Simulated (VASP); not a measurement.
A run of VASP 6.6.1:

INCAR

```
SYSTEM = HC18O
PREC = Accurate
ENCUT = 520
EDIFF = 1E-6
ISMEAR = 0
SIGMA = 0.02
LREAL = Auto
LASPH = .TRUE.
NELM = 150
ALGO = Normal
ISIF = 2
LWAVE = .FALSE.
LCHARG = .FALSE.
ISPIN = 2
MAGMOM = 0 0 0 0 0 0 0 0 0 0 0 0 0 0 0 0 0 0 1 0
LORBIT = 11
GGA = PE
IBRION = 2
NSW = 80
EDIFFG = -0.03
```

Contents of KPOINTS:

```
Automatic mesh
0
G
  2 2 1
  0 0 0
```

Contents of POSCAR:

```
HC18O
1.0
    7.3980000000      0.0000000000      0.0000000000
   -3.6990000000      6.4068560000      0.0000000000
    0.0000000000      0.0000000000     11.0000000000
C O H
18 1 1
Direct
    0.0000000000      0.0000000000      0.0909091000
    0.2222222000      0.1111111000      0.0909091000
    0.0000000000      0.3333333000      0.0909091000
    0.2222222000      0.4444444000      0.0909091000
    0.0000000000      0.6666667000      0.0909091000
    0.2222222000      0.7777778000      0.0909091000
    0.3333333000      0.0000000000      0.0909091000
    0.5555556000      0.1111111000      0.0909091000
    0.3333333000      0.3333333000      0.0909091000
    0.5555556000      0.4444444000      0.0909091000
    0.3333333000      0.6666667000      0.0909091000
    0.5555556000      0.7777778000      0.0909091000
    0.6666667000      0.0000000000      0.0909091000
    0.8888889000      0.1111111000      0.0909091000
    0.6666667000      0.3333333000      0.0909091000
    0.8888889000      0.4444444000      0.0909091000
    0.6666667000      0.6666667000      0.0909091000
    0.8888889000      0.7777778000      0.0909091000
    0.0978671000      0.7160427000      0.2100000000
    0.1446893000      0.7398816000      0.2945455000
```

Potentials or basis: VASP PAW PBE potentials, release 64 (C, O, H).

Run with:

```bash
$ cat potpaw_PBE.64/C/POTCAR potpaw_PBE.64/O/POTCAR potpaw_PBE.64/H/POTCAR > POTCAR
$ mpirun -np 4 vasp_std > vasp.out
```

Hardware: 4 MPI ranks on Intel(R) Xeon(R) 6975P-C (Granite Rapids) (shared host).

Problem. Estimate the wall time of this run.

Solution. Run time: 54 min on 4 MPI ranks on Intel(R) Xeon(R) 6975P-C (Granite Rapids), with other jobs on the host, peak memory 0.33 GiB a rank. Counts: scf iterations 873, k points 4, ion steps 70.
